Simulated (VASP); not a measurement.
# Ti3HO7 (a cell with a defect) in VASP: a series of runs

The runs below take Ti3HO7 (a cell with a defect) through single point, with PBEsol, PBEsol+D4, revPBE.

Program: VASP 6.6.1. These are calculated values, not measurements. Logs are shortened: lines on timing, memory, paths and dates and some standing lists are left out, and cuts for length are marked.

## Step 1: The cell of the first run

The cell holds a defect, 11 atoms: a = 4.591 Å, b = 4.591 Å, c = 5.878 Å, α = 90.00°, β = 90.00°, γ = 90.00°.

## Step 2: Single point, PBEsol, collinear spin

INCAR

```
  PREC = Accurate
  ENCUT = 520
  EDIFF = 1E-6
  ISMEAR = -1
  SIGMA = 0.05
  LREAL = False
  LASPH = True
  NELM = 150
  ALGO = Normal
  ISIF = 2
  LWAVE = False
  LCHARG = False
  ISPIN = 2
  MAGMOM = 0 0.375 0.375 0.375 0.375 0.375 0.375 0 0.375 0 0.375
  LORBIT = 11
  LMAXMIX = 4
  GGA = PS
  NBANDS = 54
  NELECT = 81.0
```

KPOINTS

```
Automatic mesh
0
Gamma
  2 2 2
  0.5 0.5 0.5
```

POSCAR

```
Ti3HO7
1.0
    4.5914140000      0.0000000000      0.0000000000
    0.0000000000      4.5914140000      0.0000000000
    0.0000000000      0.0000000000      5.8777420000
Ti O H
3 7 1
Direct
    0.9943550000      0.9984380000      0.9980030000
    0.0045160000      0.0033170000      0.4987410000
    0.5025060000      0.5048740000      0.7524110000
    0.3110780000      0.3070720000      0.0012600000
    0.6965900000      0.6960540000      0.0027320000
    0.6935000000      0.7037490000      0.4993300000
    0.1959000000      0.8020840000      0.2506790000
    0.1911900000      0.8041930000      0.7500650000
    0.8110250000      0.1915070000      0.2570270000
    0.8038420000      0.1922460000      0.7507510000
    0.3056300000      0.3046650000      0.5002820000
```

Potentials or basis: VASP PAW PBE potentials, release 64 (Ti_sv, O, H).

Run with:

```sh
> cat potpaw_PBE.64/Ti_sv/POTCAR potpaw_PBE.64/O/POTCAR potpaw_PBE.64/H/POTCAR > POTCAR
> mpirun -np 1 vasp_std > vasp.out
```

OUTCAR:

```text
PREC = Accurate
   ENCUT = 520
   EDIFF = 1E-6
   ISMEAR = -1
   LREAL = False
   LASPH = True
   NELM = 150
   ISIF = 2
   ISPIN = 2
   LORBIT = 11
   GGA = PS
   NELECT = 81.0

 ion  position               nearest neighbor table
   1  0.994  0.998  0.998-  10 1.92   8 1.93   5 1.95   9 1.95   7 1.97   4 2.03
   2  0.005  0.003  0.499-   9 1.89   7 1.94   8 1.94  10 1.95   6 1.98
   3  0.503  0.505  0.752-   5 1.93   4 1.93   6 1.95   8 1.98  10 1.99
   4  0.311  0.307  0.001-   3 1.93   1 2.03
   5  0.697  0.696  0.003-   3 1.93   1 1.95
   6  0.694  0.704  0.499-   3 1.95   2 1.98
   7  0.196  0.802  0.251-   2 1.94   1 1.97
   8  0.191  0.804  0.750-   1 1.93   2 1.94   3 1.98
   9  0.811  0.192  0.257-   2 1.89   1 1.95
  10  0.804  0.192  0.751-   1 1.92   2 1.95   3 1.99
  11  0.306  0.305  0.500-

  LATTYP: Found a simple tetragonal cell.
 ALAT       =     4.5914140000
 C/A-ratio  =     1.2801594454

  Lattice vectors:

 A1 = (   4.5914140000,   0.0000000000,   0.0000000000)
 A2 = (   0.0000000000,   4.5914140000,   0.0000000000)
 A3 = (   0.0000000000,   0.0000000000,   5.8777420000)

Analysis of symmetry for initial positions (statically):
=====================================================================
 Subroutine PRICEL returns:
 Original cell was already a primitive cell.

 Routine SETGRP: Setting up the symmetry group for a
 simple tetragonal supercell.

 Subroutine GETGRP returns: Found  1 space group operations
 (whereof  1 operations were pure point group operations)
 out of a pool of 16 trial point group operations.

The static configuration has the point symmetry C_1 .

Analysis of symmetry for dynamics (positions and initial velocities):
=====================================================================
 Subroutine PRICEL returns:
 Original cell was already a primitive cell.

 Routine SETGRP: Setting up the symmetry group for a
 simple tetragonal supercell.

 Subroutine GETGRP returns: Found  1 space group operations
 (whereof  1 operations were pure point group operations)
 out of a pool of 16 trial point group operations.

The dynamic configuration has the point symmetry C_1 .

Analysis of structural, dynamic, and magnetic symmetry:
=====================================================================
 Subroutine PRICEL returns:
[... 155 lines left out ...]

 val. band max:        2.5391103123   @ k =   0.2500   0.2500   0.2500
 cond. band min:       2.6510440343   @ k =  -0.2500  -0.2500   0.2500
 fundamental gap:      0.1119337221
 Fermi energy:         2.5734475560

 spin component 1

 k-point     1 :       0.2500    0.2500    0.2500
  band No.  band energies     occupation
      1     -53.7910      1.00000
      2     -53.7028      1.00000
      3     -53.6668      1.00000
      4     -30.3756      1.00000
      5     -30.2757      1.00000
      6     -30.1594      1.00000
[... 209 lines left out ...]
     51       7.4106      0.00000
     52       8.0148      0.00000
 Fermi energy:         2.5734475560

 spin component 2

 k-point     1 :       0.2500    0.2500    0.2500
  band No.  band energies     occupation
      1     -53.8365      1.00000
      2     -53.7372      1.00000
      3     -53.6996      1.00000
      4     -30.4026      1.00000
      5     -30.3137      1.00000
      6     -30.1988      1.00000
[... 209 lines left out ...]
     51       7.4406      0.00000
     52       8.0343      0.00000
 [bands above 52 left out]

------------------------ aborting loop because EDIFF is reached ----------------------------------------

  FORCE on cell =-STRESS in cart. coord.  units (eV):
  Direction    XX          YY          ZZ          XY          YZ          ZX
  --------------------------------------------------------------------------------------
  -------------------------------------------------------------------------------------
  Total       14.8084118     14.9084928      9.2961121     -4.1131297      0.2308917      0.6560168
  in kB      191.4765692    192.7706432    120.2011186    -53.1838233      2.9854884      8.4824655
  external PRESSURE =     168.1494436 kB  Pullay stress =       0.0000000 kB

 VOLUME and BASIS-vectors are now :
 -----------------------------------------------------------------------------
  energy-cutoff  :      520.00
  volume of cell :      123.91
      direct lattice vectors                 reciprocal lattice vectors
     4.591414000  0.000000000  0.000000000     0.217797829  0.000000000  0.000000000
     0.000000000  4.591414000  0.000000000     0.000000000  0.217797829  0.000000000
     0.000000000  0.000000000  5.877742000     0.000000000  0.000000000  0.170133361

 POSITION                                       TOTAL-FORCE (eV/Angst)
 -----------------------------------------------------------------------------------
      4.56550      4.58424      5.86600         0.265933      0.041393      3.443331
      0.02073      0.01523      2.93147        -1.410019     -1.449213     -3.337754
      2.30721      2.31809      4.42248         0.843896      0.828113      1.950891
      1.42829      1.40989      0.00741        -0.825681     -0.737882     -1.986093
      3.19833      3.19587      0.01606         0.471339      0.519925     -2.101953
      3.18415      3.23120      2.93493         0.327219      0.080714      1.732909
      0.89946      3.68270      1.47343        -0.779658      1.203892      0.441944
      0.87783      3.69238      4.40869         0.884518     -0.654002     -0.271438
      3.72375      0.87929      1.51074         1.005871     -0.487288      0.120122
      3.69077      0.88268      4.41272        -0.539054      0.912876     -0.483833
      1.40327      1.39884      2.94053        -0.244363     -0.258528      0.491873
 -----------------------------------------------------------------------------------
    total drift:                               -0.000247      0.000994     -0.000034

  FREE ENERGIE OF THE ION-ELECTRON SYSTEM (eV)
  ---------------------------------------------------
  free  energy   TOTEN  =       -80.1158995676 eV

  energy  without entropy=      -80.0619457164  energy(sigma->0) =      -80.08892264

 total charge

# of ion       s       p       d       tot
------------------------------------------
    1        2.240   6.317   1.877  10.434
    2        2.240   6.310   1.899  10.448
    3        2.232   6.284   1.837  10.353
    4        1.582   3.384   0.000   4.966
    5        1.583   3.396   0.000   4.980
    6        1.580   3.389   0.000   4.969
    7        1.585   3.379   0.000   4.965
    8        1.571   3.534   0.000   5.105
    9        1.585   3.404   0.000   4.989
   10        1.571   3.533   0.000   5.104
   11        0.547   0.004   0.000   0.552
--------------------------------------------------
tot         18.316  42.934   5.613  66.863

 magnetization (x)

# of ion       s       p       d       tot
------------------------------------------
    1       -0.002   0.004  -0.039  -0.037
    2       -0.001   0.001  -0.033  -0.033
    3       -0.002   0.001  -0.047  -0.048
    4        0.003   0.192   0.000   0.195
    5        0.002   0.155   0.000   0.158
    6        0.003   0.190   0.000   0.193
    7        0.003   0.171   0.000   0.174
    8        0.001   0.036   0.000   0.036
    9        0.002   0.118   0.000   0.120
   10        0.001   0.035   0.000   0.036
   11        0.016  -0.000   0.000   0.016
--------------------------------------------------
tot          0.026   0.903  -0.119   0.810
```

OSZICAR:

```text
N       E                     dE             d eps       ncg     rms          rms(c)
DAV:   1     0.115895859405E+04    0.11590E+04   -0.40193E+04   864   0.171E+03
DAV:   2     0.103177436995E+03   -0.10558E+04   -0.98348E+03   888   0.516E+02
DAV:   3    -0.917148383897E+02   -0.19489E+03   -0.18700E+03  1154   0.208E+02
[... 12 lines left out ...]
DAV:  16    -0.801159353541E+02    0.27255E-03   -0.91792E-04  1118   0.204E-01    0.793E-02
DAV:  17    -0.801158914525E+02    0.43902E-04   -0.28792E-04  1226   0.110E-01    0.298E-02
DAV:  18    -0.801158955817E+02   -0.41293E-05   -0.76460E-05  1320   0.521E-02    0.134E-02
DAV:  19    -0.801158991049E+02   -0.35232E-05   -0.12357E-05  1148   0.233E-02    0.740E-03
DAV:  20    -0.801158995676E+02   -0.46267E-06   -0.22256E-06   648   0.122E-02
   1 F= -.80115900E+02 E0= -.80088923E+02  d E =-.539539E-01  mag=     0.9836
```

stdout:

```text
POSCAR found type information on POSCAR TiO H
 POSCAR found :  3 types and      11 ions
 scaLAPACK will be used
 -----------------------------------------------------------------------------
|                                                                             |
|                                                                             |
|     You enforced a specific xc type in the INCAR file but a different       |
|     I HOPE YOU KNOW WHAT YOU ARE DOING!                                     |
|                                                                             |
 -----------------------------------------------------------------------------

 LDA part: xc-table for (Slater+PW92), standard interpolation
 POSCAR, INCAR and KPOINTS ok, starting setup
 FFT: planning ... GRIDC
 FFT: planning ... GRID_SOFT
 FFT: planning ... GRID
 WAVECAR not read
 entering main loop
 the old and the new charge density differ
 old charge density:    79.00000 new   81.00000
    0.408E+01
```

Run time: 3 min. Hardware: 1 thread of AMD EPYC 7R13, shared host; peak memory 0.29 GiB.

Results:

```
Free energy                                           : -80.1159 eV
Largest force                                         : 3.902 eV/Å
Net moment                                            : 0.98 μB per cell
Site moments                                          : Ti -0.04, -0.03, -0.05; O +0.20, +0.16, +0.19, +0.17, +0.04, +0.12 (each value once); H +0.02 μB
Valence electrons inside the program's atomic spheres : Ti 10.43, 10.45, 10.35; O 4.97, 4.98, 4.96, 5.11, 4.99, 5.10 (each value once); H 0.55
```

Forces in eV/Å, atoms in the order of the input:
```
Ti   0.266  0.041  3.443
Ti  -1.410 -1.449 -3.338
Ti   0.844  0.828  1.951
O   -0.826 -0.738 -1.986
O    0.471  0.520 -2.102
O    0.327  0.081  1.733
O   -0.780  1.204  0.442
O    0.885 -0.654 -0.271
O    1.006 -0.487  0.120
O   -0.539  0.913 -0.484
H   -0.244 -0.259  0.492
```

Levels at points of the mesh, in eV from the Fermi level:
Spin up:
| k point | band 38 | band 39 | band 40 | band 41 | band 42 | band 43 | band 44 | band 45 |
| --- | --- | --- | --- | --- | --- | --- | --- | --- |
| (0.25, 0.25, 0.25) | -0.69 | -0.57 | -0.51 | -0.33 | 2.45 | 2.69 | 2.86 | 3.00 |
Spin down:
```tsv
k point	band 37	band 38	band 39	band 40	band 41	band 42	band 43	band 44
(0.25, 0.25, 0.25)	-0.65	-0.43	-0.32	-0.27	-0.03	2.44	2.69	2.88
```

Caveat: the k points lie up to 0.68 Å⁻¹ apart; the cell carries a net charge on a neutralising background, which shifts energy and pressure; the cell is charged against a uniform background, so pressure and absolute levels hang on convention; the PAW data sets were made with another functional, which shifts forces and pressure a little; semilocal functionals often make such compounds metallic where correlation or magnetic order opens a gap, which also shifts bond lengths.

## Step 3: Single point, PBEsol+D4, collinear spin

INCAR

```
SYSTEM = Ti3HO7
  PREC = Accurate
  ENCUT = 520
  EDIFF = 1E-7
  ISMEAR = 1
  SIGMA = 0.05
  LREAL = .False.
  LASPH = .True.
  NELM = 150
  ALGO = Normal
  ISIF = 2
  LWAVE = .False.
  LCHARG = .False.
  ISPIN = 2
  MAGMOM = 0 0.375 0.375 0.375 0.375 0.375 0.375 0 0.375 0 0.375
  LORBIT = 11
  LMAXMIX = 4
  GGA = PS
  IVDW = 13
  NELECT = 81.0
  NBANDS = 54
```

KPOINTS is that of step 2.

POSCAR is that of step 2.

Potentials or basis: VASP PAW PBE potentials, release 64 (Ti_sv, O, H).

Run with:

```sh
> cat potpaw_PBE.64/Ti_sv/POTCAR potpaw_PBE.64/O/POTCAR potpaw_PBE.64/H/POTCAR > POTCAR
> mpirun -np 1 vasp_std > vasp.out
```

Run time: 4.1 min. Hardware: 1 thread of AMD EPYC 7R13, shared host; peak memory 0.29 GiB.

Results (log left out):

```yaml
Free_energy: -81.0389 eV
Largest_force: 3.879 eV/Å
Net_moment: 1.00 μB per cell
Site_moments: Ti -0.04, -0.05 (each value once); O +0.20, +0.16, +0.18, +0.04, +0.12 (each value once); H +0.01 μB
Valence_electrons_inside_the_program's_atomic_spheres: Ti 10.43, 10.45, 10.35; O 4.97, 4.98, 4.96, 5.11, 4.99, 5.10 (each value once); H 0.55
Dispersion_energy_per_atom: -0.087 eV
```

Forces on the atoms (eV/Å):
```
Ti   0.255  0.062  3.440
Ti  -1.409 -1.403 -3.331
Ti   0.810  0.781  1.964
O   -0.830 -0.739 -1.987
O    0.491  0.534 -2.114
O    0.335  0.096  1.718
O   -0.787  1.199  0.429
O    0.884 -0.640 -0.272
O    1.034 -0.524  0.115
O   -0.531  0.908 -0.482
H   -0.252 -0.274  0.519
```

Levels at points of the mesh, in eV from the Fermi level:
Spin up:
| k point | band 37 | band 38 | band 39 | band 40 | band 41 | band 42 | band 43 | band 44 | band 45 | band 46 |
| --- | --- | --- | --- | --- | --- | --- | --- | --- | --- | --- |
| (0.25, 0.25, 0.25) | -0.89 | -0.67 | -0.55 | -0.46 | -0.32 | 2.48 | 2.72 | 2.89 | 3.03 | 3.18 |
Spin down:
```
           k point  band 37  band 38  band 39  band 40  band 41  band 42  band 43  band 44
(0.25, 0.25, 0.25)    -0.62    -0.40    -0.28    -0.24     0.00     2.47     2.72     2.91
```

Caveat: the k points lie up to 0.68 Å⁻¹ apart; the cell carries a net charge on a neutralising background, which shifts energy and pressure; the cell is charged against a uniform background, so pressure and absolute levels hang on convention; the PAW data sets were made with another functional, which shifts forces and pressure a little; semilocal functionals often make such compounds metallic where correlation or magnetic order opens a gap, which also shifts bond lengths.

[end of part 1 of 2]
